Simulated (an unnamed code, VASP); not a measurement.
## Co: VASP beside the unnamed code

The input INCAR:

```
SYSTEM = Co
PREC     = Accurate       ! precision mode
ENCUT    = 520            ! plane-wave cutoff, eV
EDIFF    = 1E-7           ! SCF threshold, eV
ISMEAR   = -1             ! smearing method
SIGMA    = 0.05           ! smearing width, eV
LREAL    = .False.        ! projectors in reciprocal space
LASPH    = .True.         ! aspherical terms in the spheres
NELM     = 150            ! most SCF steps
ALGO     = Normal         ! electronic algorithm
ISIF     = 2              ! what is computed and relaxed
LWAVE    = .False.        ! write WAVECAR
LCHARG   = .True.         ! write CHGCAR
ISPIN    = 2              ! spin polarisation
MAGMOM   = 1.653 1.653 1.672 1.672 ! initial moments
LORBIT   = 11             ! projections on sites
LMAXMIX  = 4              ! l up to which the mixer works
GGA      = PS             ! functional
LELF     = .True.         ! ELF
LVHAR    = .True.       
NBANDS   = 30             ! bands
```

File KPOINTS:

```
regular mesh
0
Gamma
  16 16 5
  0 0 0
```

POSCAR

```
Co
1.0
    2.5493697542      0.0000000000      0.0000000000
   -1.2746848771      2.2078189708      0.0000000000
    0.0000000000      0.0000000000      8.2612869518
Co
4
Direct
    0.0000000000      0.0000000000      1.0000000000
    1.0000000000      1.0000000000      0.5000000000
    0.3333333333      0.6666666667      0.2500000000
    0.6666666667      0.3333333333      0.7500000000
```

Input for the unnamed code:

```yaml
crystal:
  lattice:
    - [2.5493697542, 0.0, 0.0]
    - [-1.2746848771, 2.2078189708, 0.0]
    - [0.0, 0.0, 8.2612869518]
  atoms:
    - { symbol: Co, position: [0.0, 0.0, 1.0], spin: 1.653 }
    - { symbol: Co, position: [1.0, 1.0, 0.5], spin: 1.653 }
    - { symbol: Co, position: [0.3333333333, 0.6666666667, 0.25], spin: 1.672 }
    - { symbol: Co, position: [0.6666666667, 0.3333333333, 0.75], spin: 1.672 }
hamiltonian:
  xc: pbesol
  pseudopotentials:
    kind: paw
    paw:
      Co: "pseudopotentials/Co.paw"
basis:
  ecutwfc: 420
  fft_grid_basis: typed
kpoints:
  mp_grid: { grid: [16, 16, 5], shift: [0, 0, 0] }
magnetization:
  spin_polarized: true
scf:
  occupations: { method: fermi_dirac, width: 0.05 }
  lower_state_search: "off"
output:
  stress: true
  write_density: true
  write_potential: true
  elf: true
  volumetric_format: npy
```

Alike in both runs: task single point; functional PBEsol; k mesh 16 × 16 × 5; occupations fermi-dirac, width 0.05 eV; collinear spin.

|  | VASP | unnamed code |
| --- | --- | --- |
| version | VASP 6.6.1 | unnamed code |
| potentials or method | VASP PAW PBE potentials, release 64 (Co) | plane waves (420 eV) with PAW, scalar-relativistic |
| plane-wave cutoff (eV) | 520 | 420 |
| valence electrons in the cell | 36 | 68 |

```tsv
	VASP	unnamed code	unnamed code less VASP
pressure (GPa)	-21.1	-20.7	+0.39
traceless stress, the component that is largest in VASP (GPa)	-0.26	-0.18	+0.077
net moment per atom (μB)	1.68	1.69	+0.013
size of the moment on the site where the two differ most (μB)	1.71	1.77	+0.060
```

VASP's potentials were made for PBE, not for PBEsol, and the unnamed code warns of the same on its side. Site moments also hang on the region over which each program counts them. VASP's potentials hold 36 valence electrons a cell and the unnamed code's 68, so a difference there can come from the potentials and not from the codes.
